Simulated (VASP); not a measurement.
Set up this calculation in VASP 6.6.1, as the native input.

- Task: single point
- Functional: r2SCAN
- Potentials or basis: VASP PAW PBE potentials, release 64 (Al, Cu)
- Cutoff: 520 eV
- k mesh: 7 × 7 × 7
- Occupations: fermi-dirac, width 0.1 eV
- Spin: no spin polarisation
- Dipole correction: no
- Further INCAR settings: ALGO = Normal; EDIFF = 1e-06; NBANDS = 26

The system is AlCu3.

```
Al Cu
1.0
     3.64143    0.00000    0.00000
     0.00000    3.64143    0.00000
     0.00000    0.00000    3.64143
Al Cu
1 3
Direct
  0.00000 0.00000 0.00000
  0.50000 0.50000 0.00000
  0.50000 0.00000 0.50000
  0.00000 0.50000 0.50000
```

One way to write it, as run:

POSCAR

```
AlCu3
1.0
    3.6414333530      0.0000000000      0.0000000000
    0.0000000000      3.6414333530      0.0000000000
    0.0000000000      0.0000000000      3.6414333530
Al Cu
1 3
Direct
    0.0000000000      0.0000000000      0.0000000000
    0.5000000000      0.5000000000      0.0000000000
    0.5000000000      0.0000000000      0.5000000000
    0.0000000000      0.5000000000      0.5000000000
```

INCAR.step1

```
SYSTEM = AlCu3
  ALGO = Normal
  EDIFF = 1E-4
  ENCUT = 520
  GGA = PE
  ISMEAR = -1
  LASPH = .TRUE.
  LCHARG = .FALSE.
  LREAL = .FALSE.
  LWAVE = .TRUE.
  NBANDS = 26
  NELM = 100
  PREC = Accurate
  SIGMA = 0.1
```

INCAR.step2

```
SYSTEM = AlCu3
  ALGO = Normal
  EDIFF = 1E-6
  ENCUT = 520
  ISIF = 2
  ISMEAR = -1
  ISTART = 1
  LASPH = .TRUE.
  LCHARG = .TRUE.
  LELF = .TRUE.
  LMIXTAU = .TRUE.
  LREAL = .FALSE.
  LVHAR = .TRUE.
  LWAVE = .FALSE.
  METAGGA = R2SCAN
  NBANDS = 26
  NELM = 100
  PREC = Accurate
  SIGMA = 0.1
```

KPOINTS

```
k-points
0
G
  7 7 7
  0 0 0
```

Potentials or basis: VASP PAW PBE potentials, release 64 (Al, Cu).

Command:

```sh
$ cat potpaw_PBE.64/Al/POTCAR potpaw_PBE.64/Cu/POTCAR > POTCAR
$ cp INCAR.step1 INCAR
$ mpirun -np 1 vasp_std > vasp.out
$ cp INCAR.step2 INCAR
$ mpirun -np 1 vasp_std > vasp.out
```

It gave:

- Pressure: 0.3 GPa
- Band gap on the k mesh: zero (bands 18 and 19 overlap by 4.76 eV)

Caveat: the PAW data sets were made with another functional, which shifts forces and pressure a little.

Run time: 58 s on 1 thread of Intel(R) Xeon(R) 6975P-C (Granite Rapids), on a shared host, peak memory 0.17 GiB.
